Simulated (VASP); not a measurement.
The system is Ir.

```
CELL_PARAMETERS angstrom
0.00000 1.91560 1.91560
1.91560 0.00000 1.91560
1.91560 1.91560 0.00000
ATOMIC_POSITIONS crystal
Ir 0.00000 0.00000 0.00000
```

| Property | Result |
| --- | --- |
| Program | VASP 6.6.1 |
| Task | relaxation of cell and atoms |
| Functional | PBE |
| Potentials or basis | VASP PAW PBE potentials, release 64 (Ir) |
| Cutoff | 500 eV |
| k mesh | 15 × 15 × 15 |
| Occupations | methfessel-paxton, width 0.15 eV |
| Spin | no spin polarisation |

At the start: pressure 12.0 GPa; volume 14.06 Å³/atom.

**Question.** Where does the relaxation end?

**Answer.** Over 4 steps the energy falls by 16.3 meV/atom and the volume is 14.51 Å³/atom (+3.2 %); space group Fm-3m (No. 225, to 0.1 Å) before and after.

Step by step:
```
step  energy change (eV)  largest force (eV/Å)  pressure (GPa)  volume (Å³)
   1              0.0000                0.0000           12.02        14.06
   2              0.1767                0.0000          -30.26        16.32
   3             -0.0163                0.0000           -0.58        14.53
   4             -0.0163                0.0000           -0.05        14.51
```

Final structure:
```yaml
crystal:
  lattice:
    - [0.00000, 1.93597, 1.93597]
    - [1.93597, 0.00000, 1.93597]
    - [1.93597, 1.93597, 0.00000]
  atoms:
    - { symbol: Ir, position: [0.00000, 0.00000, 0.00000] }
```

Time and hardware: the PBE cell relaxation behind this took 54 s of wall time on one MPI rank of Intel Xeon 8259CL. Command: `mpirun -np 1 vasp_std > vasp.out`. The host was shared with other jobs, which can slow a run.
